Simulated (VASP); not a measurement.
# Li (I4_1/amd) in VASP: further runs

Li is run at these levels: PBE; tasks: single point, relaxation of cell and atoms.

All numbers are computed with VASP 6.6.1; they aren't measurements. Logs are shortened: lines on timing, memory, paths and dates and some standing lists are left out, and cuts for length are marked.

## 1. The cell of the first run

Symmetry: I4_1/amd, No. 141, tetragonal system. Conventional cell: a = 6.789 Å, b = 6.789 Å, c = 4.701 Å, α = 90.00°, β = 90.00°, γ = 90.00°. Li (site symmetry -4m2) has 4 Li at 2.45 Å within 3.2 Å. Li (site symmetry 2/m) has 6 Li at 2.45 to 2.67 Å within 3.2 Å.

The cell was generated, and may not be a known phase.

## 2. Single point, PBE

Input file INCAR:

```
  PREC = Accurate
  ENCUT = 520
  EDIFF = 1E-6
  ISMEAR = 0
  SIGMA = 0.1
  LREAL = F
  LASPH = T
  NELM = 80
  ALGO = Normal
  ISIF = 2
  LWAVE = F
  LCHARG = F
  GGA = PE
  NBANDS = 18
```

Input file KPOINTS:

```
Automatic mesh
0
Gamma
  4 4 4
```

Input file POSCAR:

```
Li
1.0
   -3.3947251200      3.3947251200      2.3506451200
    3.3947251200     -3.3947251200      2.3506451200
    3.3947251200      3.3947251200     -2.3506451200
Li
6
Direct
    0.0000000000      0.0000000000      0.0000000000
    0.7500000000      0.2500000000      0.5000000000
    0.3750000000      0.6250000000      0.7500000000
    0.3750000000      0.1250000000      0.7500000000
    0.3750000000      0.6250000000      0.2500000000
    0.8750000000      0.6250000000      0.2500000000
```

Potentials or basis: VASP PAW PBE potentials, release 64 (Li_sv).

On the command line:

```bash
$ cat potpaw_PBE.64/Li_sv/POTCAR > POTCAR
$ mpirun -np 1 vasp_std > vasp.out
```

OUTCAR:

```text
PREC = Accurate
   ENCUT = 520
   EDIFF = 1E-6
   ISMEAR = 0
   LREAL = F
   LASPH = T
   NELM = 80
   ISIF = 2
   GGA = PE

 ion  position               nearest neighbor table
   1  0.000  0.000  0.000-   5 2.45   4 2.45   6 2.45   3 2.45
   2  0.750  0.250  0.500-   3 2.45   4 2.45   6 2.45   5 2.45
   3  0.375  0.625  0.750-   1 2.45   2 2.45
   4  0.375  0.125  0.750-   1 2.45   2 2.45
   5  0.375  0.625  0.250-   2 2.45   1 2.45
   6  0.875  0.625  0.250-   1 2.45   2 2.45

  LATTYP: Found a body centered tetragonal cell.
 ALAT       =     6.7894502400
 C/A-ratio  =     0.6924404884

  Lattice vectors:

 A1 = (  -3.3947251200,   3.3947251200,   2.3506451200)
 A2 = (   3.3947251200,  -3.3947251200,   2.3506451200)
 A3 = (   3.3947251200,   3.3947251200,  -2.3506451200)

Analysis of symmetry for initial positions (statically):
=====================================================================
 Subroutine PRICEL returns:
 Original cell was already a primitive cell.

 Routine SETGRP: Setting up the symmetry group for a
 body centered tetragonal supercell.

 Subroutine GETGRP returns: Found 16 space group operations
 (whereof  8 operations were pure point group operations)
 out of a pool of 16 trial point group operations.

The static configuration has the point symmetry D_2d.
 The point group associated with its full space group is D_4h.

Analysis of symmetry for dynamics (positions and initial velocities):
=====================================================================
 Subroutine PRICEL returns:
 Original cell was already a primitive cell.

 Routine SETGRP: Setting up the symmetry group for a
 body centered tetragonal supercell.

 Subroutine GETGRP returns: Found 16 space group operations
 (whereof  8 operations were pure point group operations)
 out of a pool of 16 trial point group operations.

The dynamic configuration has the point symmetry D_2d.
 The point group associated with its full space group is D_4h.

 Subroutine INISYM returns: Found 16 space group operations
 (whereof  8 operations are pure point group operations),
 and found     1 'primitive' translations

----------------------------------------------------------------------------------------

                                     Primitive cell

  volume of cell :     108.3568

[... 86 lines left out ...]
   EDIFFG = 0.1E-04   stopping-criterion for IOM
   NSW    =      0    number of steps for IOM
   IBRION =     -1    ionic relax: 0-MD 1-quasi-New 2-CG
   NFREE  =      0    steps in history (QN), initial steepest desc. (CG)
   ISIF   =      2    stress and relaxation
   ISYM   =      2    0-nonsym 1-usesym 2-fastsym
   POTIM  = 0.5000    time-step for ionic-motion
   TEBEG  =    0.0;   TEEND  =   0.0 temperature during run
   PSTRESS=    0.0 pullay stress
   NELECT =      18.0000    total number of electrons
   NUPDOWN=      -1.0000    fix difference up-down
   EMIN   =  10.00;   EMAX   =-10.00  energy-range for DOS
   EFERMI =   0.00;   METHOD = LEGACY
   ISMEAR =     0;   SIGMA  =   0.10  broadening in eV -4-tet -1-fermi 0-gaus
   EFERMI_NEDOS =   21; number of points for ismear=-14 and -15
   IALGO  =     38    algorithm
   IMIX   =      4    mixing-type and parameters
     AMIX     =   0.40;   BMIX     =  1.00
     AMIX_MAG =   1.60;   BMIX_MAG =  1.00
  volume/ion in A,a.u.               =      18.06       121.87
  Fermi-wavevector in a.u.,A,eV,Ry     =   0.899940  1.700640 11.019250  0.809892
  Thomas-Fermi vector in A             =   2.022836
   LORBIT       =      0    0 simple, 1 ext, 2 COOP (PROOUT), +10 PAW based schemes
   GGA     = PE    functional components
   LHFCALC =     F    Hartree Fock is set to
   AEXX    =    0.0000 exact exchange contribution
   IVDW    =     0    specifies the selected vdW correction
   LEPSILON=     F    determine dielectric tensor
   LRPA    =     F    only Hartree local field effects (RPA)
 non-spin polarized calculation
 Gauss-broadening in eV      SIGMA  =   0.10
  energy-cutoff  :      520.00
  volume of cell :      108.36
 maximum number of plane-waves:      2944
   NGX = 19   NGY = 19   NGZ = 19

 number of electron      17.9999942 magnetization

 Free energy of the ion-electron system (eV)
  ---------------------------------------------------
  ext. energy  EPLUGINS =         0.00000000
  ---------------------------------------------------
  free energy    TOTEN  =       -10.11141789 eV

  energy without entropy =      -10.09747375  energy(sigma->0) =      -10.10444582

 E-fermi :   0.8283     XC(G=0):  -7.3057

 val. band max:        0.7392196436   @ k =   0.5000   0.2500  -0.0000
 cond. band min:       0.8476691050   @ k =   0.5000   0.0000   0.0000
 fundamental gap:      0.1084494614
 Fermi energy:         0.8283490266

 k-point     1 :       0.0000    0.0000    0.0000
  band No.  band energies     occupation
      1     -45.8418      2.00000
      2     -45.8326      2.00000
      3     -45.5872      2.00000
      4     -45.5673      2.00000
      5     -45.5673      2.00000
      6     -45.5440      2.00000
[... 250 lines left out ...]
      5     -45.5659      2.00000
      6     -45.5659      2.00000
[... 10 lines left out ...]
     17       7.8859      0.00000
     18       7.8859      0.00000

------------------------ aborting loop because EDIFF is reached ----------------------------------------

  FORCE on cell =-STRESS in cart. coord.  units (eV):
  Direction    XX          YY          ZZ          XY          YZ          ZX
  --------------------------------------------------------------------------------------
  -------------------------------------------------------------------------------------
  Total        0.8255709      0.8255709      4.2332830      0.0000000      0.0000000      0.0000000
  in kB       12.2069924     12.2069924     62.5938404      0.0000000      0.0000000      0.0000000
  external PRESSURE =      29.0026084 kB  Pullay stress =       0.0000000 kB

 VOLUME and BASIS-vectors are now :
 -----------------------------------------------------------------------------
  energy-cutoff  :      520.00
  volume of cell :      108.36
      direct lattice vectors                 reciprocal lattice vectors
    -3.394725120  3.394725120  2.350645120     0.000000000  0.147287330  0.212707565
     3.394725120 -3.394725120  2.350645120     0.147287330  0.000000000  0.212707565
     3.394725120  3.394725120 -2.350645120     0.147287330  0.147287330  0.000000000

 POSITION                                       TOTAL-FORCE (eV/Angst)
 -----------------------------------------------------------------------------------
      0.00000      0.00000      0.00000        -0.000000      0.000000      0.000000
      0.00000      3.39473      1.17532         0.000000     -0.000000     -0.000000
      3.39473      1.69736      0.58766        -0.000000      0.000000     -0.000000
      1.69736      3.39473     -0.58766        -0.000000      0.000000     -0.000000
      1.69736      0.00000      1.76298        -0.000000      0.000000     -0.000000
     -0.00000      1.69736      2.93831        -0.000000      0.000000     -0.000000
 -----------------------------------------------------------------------------------
    total drift:                               -0.000000     -0.000000      0.000000

  FREE ENERGIE OF THE ION-ELECTRON SYSTEM (eV)
  ---------------------------------------------------
  free  energy   TOTEN  =       -10.1114178913 eV

  energy  without entropy=      -10.0974737468  energy(sigma->0) =      -10.10444582
```

OSZICAR:

```text
N       E                     dE             d eps       ncg     rms          rms(c)
DAV:   1     0.850401999640E+02    0.85040E+02   -0.74282E+03   468   0.994E+02
DAV:   2     0.106524514968E+02   -0.74388E+02   -0.71058E+02   554   0.255E+02
DAV:   3    -0.903328215128E+01   -0.19686E+02   -0.19348E+02   908   0.569E+01
DAV:   4    -0.100667260177E+02   -0.10334E+01   -0.10317E+01   630   0.262E+01
DAV:   5    -0.101713122666E+02   -0.10459E+00   -0.10457E+00   772   0.551E+00    0.112E+00
DAV:   6    -0.101317639665E+02    0.39548E-01   -0.32110E-02   648   0.151E+00    0.660E-01
DAV:   7    -0.101112120274E+02    0.20552E-01   -0.46478E-02   642   0.108E+00    0.915E-02
DAV:   8    -0.101114600241E+02   -0.24800E-03   -0.49393E-03   646   0.464E-01    0.688E-02
DAV:   9    -0.101114669992E+02   -0.69751E-05   -0.30546E-04   766   0.104E-01    0.305E-02
DAV:  10    -0.101114226275E+02    0.44372E-04   -0.55865E-05   614   0.398E-02    0.152E-02
DAV:  11    -0.101114169672E+02    0.56603E-05   -0.76473E-06   716   0.182E-02    0.581E-03
DAV:  12    -0.101114178913E+02   -0.92412E-06   -0.14973E-06   422   0.797E-03
   1 F= -.10111418E+02 E0= -.10104446E+02  d E =-.139441E-01
```

stdout:

```text
POSCAR found type information on POSCAR Li
 POSCAR found :  1 types and       6 ions
 scaLAPACK will be used
 LDA part: xc-table for (Slater+PW92), standard interpolation
 POSCAR, INCAR and KPOINTS ok, starting setup
 FFT: planning ... GRIDC
 FFT: planning ... GRID_SOFT
 FFT: planning ... GRID
 WAVECAR not read
 entering main loop
```

Run time: 20 s. Hardware: 1 thread of Intel Xeon Platinum 8259CL at 2.50GHz (Skylake/Cascade Lake), shared host; peak memory 0.22 GiB.

What came out:

| Item | Value |
| --- | --- |
| Free energy | -10.1114 eV |
| Band gap on the k mesh | zero (bands 9 and 10 overlap by 2.99 eV) |

Caveat: the k points lie up to 0.41 Å⁻¹ apart, too coarse for converged energies and pressures of a metal; the cutoff is under 1.25 times the usual one of these potentials, so pressure, stress and relaxed cells hold a basis-set (Pulay) error.

## 3. Relaxation of cell and atoms, PBE

Input file INCAR:

```
ALGO     = Fast           # electronic algorithm
EDIFF    = 1E-7           # SCF threshold, eV
EDIFFG   = -0.01          # ionic threshold
ENCUT    = 600            # plane-wave cutoff, eV
GGA      = PE             # functional
IBRION   = 2              # ionic algorithm
ISIF     = 3              # what is computed and relaxed
ISMEAR   = 0              # smearing method
LASPH    = T              # aspherical terms in the spheres
LCHARG   = F              # write CHGCAR
LREAL    = F              # projectors in reciprocal space
LWAVE    = F              # write WAVECAR
NELM     = 100            # most SCF steps
NSW      = 100            # ionic steps
PREC     = Accurate       # precision mode
SIGMA    = 0.1            # smearing width, eV
```

Input file KPOINTS:

```
k-points
0
Gamma
  10 10 10
```

POSCAR is that of step 2.

Potentials or basis: VASP PAW PBE potentials, release 64 (Li_sv).

On the command line:

```bash
$ cat potpaw_PBE.64/Li_sv/POTCAR > POTCAR
$ mpirun -np 1 vasp_std > vasp.out
```

OUTCAR:

```text
EDIFF = 1E-7
   EDIFFG = -0.01
   ENCUT = 600
   GGA = PE
   IBRION = 2
   ISIF = 3
   ISMEAR = 0
   LASPH = T
   LREAL = F
   NELM = 100
   NSW = 100
   PREC = Accurate

 ion  position               nearest neighbor table
   1  0.000  0.000  0.000-   5 2.45   4 2.45   6 2.45   3 2.45
   2  0.750  0.250  0.500-   3 2.45   4 2.45   6 2.45   5 2.45
   3  0.375  0.625  0.750-   1 2.45   2 2.45
   4  0.375  0.125  0.750-   1 2.45   2 2.45
   5  0.375  0.625  0.250-   2 2.45   1 2.45
   6  0.875  0.625  0.250-   1 2.45   2 2.45

  LATTYP: Found a body centered tetragonal cell.
 ALAT       =     6.7894502400
 C/A-ratio  =     0.6924404884

  Lattice vectors:

 A1 = (  -3.3947251200,   3.3947251200,   2.3506451200)
 A2 = (   3.3947251200,  -3.3947251200,   2.3506451200)
 A3 = (   3.3947251200,   3.3947251200,  -2.3506451200)

Analysis of symmetry for initial positions (statically):
=====================================================================
 Subroutine PRICEL returns:
 Original cell was already a primitive cell.

 Routine SETGRP: Setting up the symmetry group for a
 body centered tetragonal supercell.

 Subroutine GETGRP returns: Found 16 space group operations
 (whereof  8 operations were pure point group operations)
 out of a pool of 16 trial point group operations.

The static configuration has the point symmetry D_2d.
 The point group associated with its full space group is D_4h.

Analysis of symmetry for dynamics (positions and initial velocities):
=====================================================================
 Subroutine PRICEL returns:
 Original cell was already a primitive cell.

 Routine SETGRP: Setting up the symmetry group for a
 body centered tetragonal supercell.

 Subroutine GETGRP returns: Found 16 space group operations
 (whereof  8 operations were pure point group operations)
 out of a pool of 16 trial point group operations.

The dynamic configuration has the point symmetry D_2d.
 The point group associated with its full space group is D_4h.

[... 162 lines left out ...]
  Direction    XX          YY          ZZ          XY          YZ          ZX
  --------------------------------------------------------------------------------------
  -------------------------------------------------------------------------------------
  Total        1.2328493      1.2328493      3.2673532      0.0000000      0.0000000      0.0000000
  in kB       18.2290600     18.2290600     48.3114836      0.0000000      0.0000000      0.0000000
  external PRESSURE =      28.2565345 kB  Pullay stress =       0.0000000 kB
[... 101 lines left out ...]
  FREE ENERGIE OF THE ION-ELECTRON SYSTEM (eV)
  ---------------------------------------------------
  free  energy   TOTEN  =       -10.3765288743 eV

  energy  without entropy=      -10.3590154561  energy(sigma->0) =      -10.36777217

[... ionic steps 4 to 11 ...]

--------------------------------------- Ionic step       12  -------------------------------------------

 number of electron      17.9999994 magnetization

------------------------ aborting loop because EDIFF is reached ----------------------------------------
[... 75 lines left out ...]
--------------------------------------- Ionic step       14  -------------------------------------------

 number of electron      17.9999994 magnetization

 Free energy of the ion-electron system (eV)
  ---------------------------------------------------
  ext. energy  EPLUGINS =         0.00000000
  ---------------------------------------------------
  free energy    TOTEN  =       -10.63124080 eV

  energy without entropy =      -10.61396111  energy(sigma->0) =      -10.62260095

 E-fermi :   0.6866     XC(G=0):  -7.0916

 val. band max:        0.6850649605   @ k =   0.2000   0.0000  -0.0000
 cond. band min:       0.6888276297   @ k =   0.5000   0.0000  -0.0000
 fundamental gap:      0.0037626692
 Fermi energy:         0.6866313931

 k-point     1 :       0.0000    0.0000    0.0000
  band No.  band energies     occupation
      1     -46.0235      2.00000
      2     -46.0195      2.00000
      3     -45.8964      2.00000
      4     -45.8683      2.00000
      5     -45.8683      2.00000
      6     -45.8486      2.00000
      7      -2.8550      2.00000
      8       1.1390      0.00000
      9       1.8476      0.00000
     10       2.3642      0.00000
     11       2.3642      0.00000
     12       2.5936      0.00000
     13       3.1881      0.00000
[... 354 lines left out ...]
  band No.  band energies     occupation
      1     -46.0212      2.00000
      2     -46.0208      2.00000
      3     -45.8855      2.00000
      4     -45.8781      2.00000
      5     -45.8615      2.00000
      6     -45.8564      2.00000
      7      -1.3110      2.00000
      8      -0.7632      2.00000
      9      -0.6706      2.00000
     10       0.7959      0.12228
     11       2.7347      0.00000
     12       3.1089      0.00000
     13       3.8492      0.00000

 [... further k-points ...]

------------------------ aborting loop because EDIFF is reached ----------------------------------------

  FORCE on cell =-STRESS in cart. coord.  units (eV):
  Direction    XX          YY          ZZ          XY          YZ          ZX
  --------------------------------------------------------------------------------------
  -------------------------------------------------------------------------------------
  Total        0.0054700      0.0054700      0.0061968      0.0000000      0.0000000      0.0000000
  in kB        0.0739140      0.0739140      0.0837340      0.0000000      0.0000000      0.0000000
  external PRESSURE =       0.0771873 kB  Pullay stress =       0.0000000 kB
[... 21 lines left out ...]
  FREE ENERGIE OF THE ION-ELECTRON SYSTEM (eV)
  ---------------------------------------------------
  free  energy   TOTEN  =       -10.6312407995 eV

  energy  without entropy=      -10.6139611096  energy(sigma->0) =      -10.62260095

 reached required accuracy - stopping structural energy minimisation
```

OSZICAR:

```text
N       E                     dE             d eps       ncg     rms          rms(c)
DAV:   1     0.679613357253E+02    0.67961E+02   -0.88373E+03  2660   0.150E+03
DAV:   2     0.986779617465E+01   -0.58094E+02   -0.56543E+02  2882   0.296E+02
DAV:   3    -0.855823854237E+01   -0.18426E+02   -0.18163E+02  5149   0.738E+01
[... 372 lines left out ...]
RMM:   2    -0.106311661191E+02   -0.15954E-03   -0.51716E-04  3040   0.311E-01    0.115E-01
RMM:   3    -0.106312333932E+02   -0.67274E-04   -0.14123E-04  3046   0.185E-01    0.138E-03
RMM:   4    -0.106312398604E+02   -0.64672E-05   -0.56362E-05  3892   0.947E-02    0.190E-03
RMM:   5    -0.106312406958E+02   -0.83540E-06   -0.81818E-06  3831   0.219E-02    0.957E-04
RMM:   6    -0.106312408880E+02   -0.19217E-06   -0.13696E-06  2843   0.894E-03    0.795E-04
RMM:   7    -0.106312407995E+02    0.88456E-07   -0.40914E-07  2016   0.598E-03
  14 F= -.10631241E+02 E0= -.10622601E+02  d E =-.193919E-02
```

It took 85 min on 1 thread of Intel Xeon Platinum 8259CL at 2.50GHz (Skylake/Cascade Lake), shared host; peak memory 0.42 GiB.

What came out:

| Item | Value |
| --- | --- |
| Free energy | -10.6312 eV |
| Relaxed volume | 19.76 Å³/atom |
| Relaxed cell | a = 5.361 Å, b = 5.361 Å, c = 5.361 Å, α = 108.69°, β = 108.69°, γ = 111.05° |
| Space group after relaxing (to 0.1 Å) | I4_1/amd (No. 141) |
| Energy gained by relaxing | 85.6 meV/atom |
| Ionic steps | 14 |
| Pressure after relaxing | 0.0 GPa |
| Band gap on the k mesh | zero (bands 9 and 10 overlap by 2.23 eV) |

Step by step:
| step | energy change (eV) | largest force (eV/Å) | pressure (GPa) | volume (Å³) |
| --- | --- | --- | --- | --- |
| 1 | 0.0000 | 0.0000 | 2.83 | 108.36 |
| 2 | -0.0983 | 0.0000 | 2.02 | 113.42 |
| 3 | -0.2589 | 0.0000 | 0.11 | 129.43 |
| 4 | -0.2701 | 0.0000 | -0.50 | 135.89 |
| 5 | -0.3084 | 0.0000 | -0.57 | 135.51 |
| 6 | -0.4098 | 0.0000 | -0.86 | 133.85 |
| 7 | -0.4204 | 0.0000 | -1.99 | 128.40 |
| 8 | -0.4504 | 0.0000 | -1.18 | 132.24 |
| 9 | -0.4588 | 0.0000 | -1.38 | 131.30 |
| 10 | -0.4997 | 0.0000 | -0.80 | 124.51 |
| 11 | -0.5114 | 0.0000 | -0.28 | 119.58 |
| 12 | -0.5116 | 0.0000 | -0.19 | 118.77 |
| 13 | -0.5134 | 0.0000 | -0.05 | 118.64 |
| 14 | -0.5136 | 0.0000 | 0.01 | 118.57 |

Final structure:
```
Li
1.0
    -3.12521    3.12521    3.03499
     3.12521   -3.12521    3.03499
     3.12521    3.12521   -3.03499
Li
6
Direct
  0.00000 0.00000 0.00000
  0.75000 0.25000 0.50000
  0.37500 0.62500 0.75000
  0.37500 0.12500 0.75000
  0.37500 0.62500 0.25000
  0.87500 0.62500 0.25000
```

Caveat: the cutoff is under 1.25 times the usual one of these potentials, so pressure, stress and relaxed cells hold a basis-set (Pulay) error.

The gap in the log of VASP goes by the Fermi energy; the results here count the filled bands.